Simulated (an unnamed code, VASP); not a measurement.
## Si4NiPt3: VASP beside the unnamed code

INCAR

```
SYSTEM = Si4NiPt3
ALGO = Normal ; EDIFF = 1E-7
EDIFFG = -0.04 ; ENCUT = 600
GGA = PE ; GGA_COMPAT = .False.
IBRION = 2 ; ISIF = 3
ISMEAR = 0 ; LASPH = .True.
LCHARG = .False. ; LREAL = .False.
LWAVE = .False. ; NELM = 120
NELMIN = 4 ; NSW = 90
PREC = Accurate ; SIGMA = 0.1
```

File KPOINTS:

```
k-points
0
Gamma
  6 6 6
  0 0 0
```

Contents of POSCAR:

```
Si4NiPt3
1.0
    3.5152688954      2.0295414430      2.7028559239
   -3.5152688954      2.0295414430      2.7028559239
    0.0000000000     -4.0590828860      2.7028559239
Si Ni Pt
4 1 3
Direct
    0.3456814730      0.6890084100      0.8139586275
    0.6890084100      0.8139586275      0.3456814730
    0.1645791118      0.1645791118      0.1645791118
    0.8139586275      0.3456814730      0.6890084100
    0.8184703137      0.8184703137      0.8184703137
    0.6873469872      0.2911834857      0.1897715910
    0.2911834857      0.1897715910      0.6873469872
    0.1897715910      0.6873469872      0.2911834857
```

Input for the unnamed code:

```yaml
crystal:
  lattice:
    - [3.5152688954, 2.029541443, 2.7028559239]
    - [-3.5152688954, 2.029541443, 2.7028559239]
    - [0.0, -4.059082886, 2.7028559239]
  atoms:
    - { symbol: Si, position: [0.345681473, 0.68900841, 0.8139586275] }
    - { symbol: Si, position: [0.68900841, 0.8139586275, 0.345681473] }
    - { symbol: Si, position: [0.1645791118, 0.1645791118, 0.1645791118] }
    - { symbol: Si, position: [0.8139586275, 0.345681473, 0.68900841] }
    - { symbol: Ni, position: [0.8184703137, 0.8184703137, 0.8184703137] }
    - { symbol: Pt, position: [0.6873469872, 0.2911834857, 0.189771591] }
    - { symbol: Pt, position: [0.2911834857, 0.189771591, 0.6873469872] }
    - { symbol: Pt, position: [0.189771591, 0.6873469872, 0.2911834857] }
basis:
  ecutwfc: 420
kpoints:
  mp_grid: { grid: [6, 6, 6] }
hamiltonian:
  xc: pbe
scf:
  occupations: { method: gaussian, width: 0.1 }
  lower_state_search: "off"
output:
  forces: true
  stress: true
  eigenvalues: true
relax:
  adjacent_minimum: "off"
  f_tol: 0.04
  max_steps: 70
  cell: { stress_tol: 0.4 }
```

Alike in both runs: task relaxation of cell and atoms; functional PBE; k mesh 6 × 6 × 6; occupations gaussian, width 0.1 eV; no spin polarisation.

```csv
,VASP,unnamed code
version,VASP 6.6.1,unnamed code
potentials or method,"VASP PAW PBE potentials, release 64 (Si, Ni, Pt)","scalar-relativistic, plane waves, PAW"
plane-wave cutoff (eV),600,420
valence electrons in the cell,56,88
```

|  | VASP | unnamed code | unnamed code less VASP |
| --- | --- | --- | --- |
| gap on the k mesh at the Fermi level, each at its own relaxed structure (eV) | none | none | - |
| relaxed volume (Å³/atom) | 14.44 | 14.44 | -0.003 |
| relaxed length of the cell vector where the two differ most in proportion (Å) | 4.873 | 4.873 | 0.0000 |

A gap of «none» marks a metal or a gap that the smearing closes. VASP's potentials hold 56 valence electrons a cell and the unnamed code's 88, so a difference there can come from the potentials and not from the codes.

Neither program's run includes spin-orbit coupling.

Run times:

|  | VASP | unnamed code |
| --- | --- | --- |
| wall time | not given | 55 s |
| run on | 1 core | 4 threads |
| processor | virtual AMD Turin | AMD EPYC (Zen 3) |
| launch command | `mpirun -np 1 vasp_std > vasp.out` | `dft run input.yaml --threads 4 --pin off --max-ram 8192MiB --backend cpu --events-out ev --progress --plain --runs-dir out` |

Each time is that of a single run on a shared host, so it is rough. The unnamed code's time covers its whole relaxation, of 4 steps. The unnamed code was a development build.
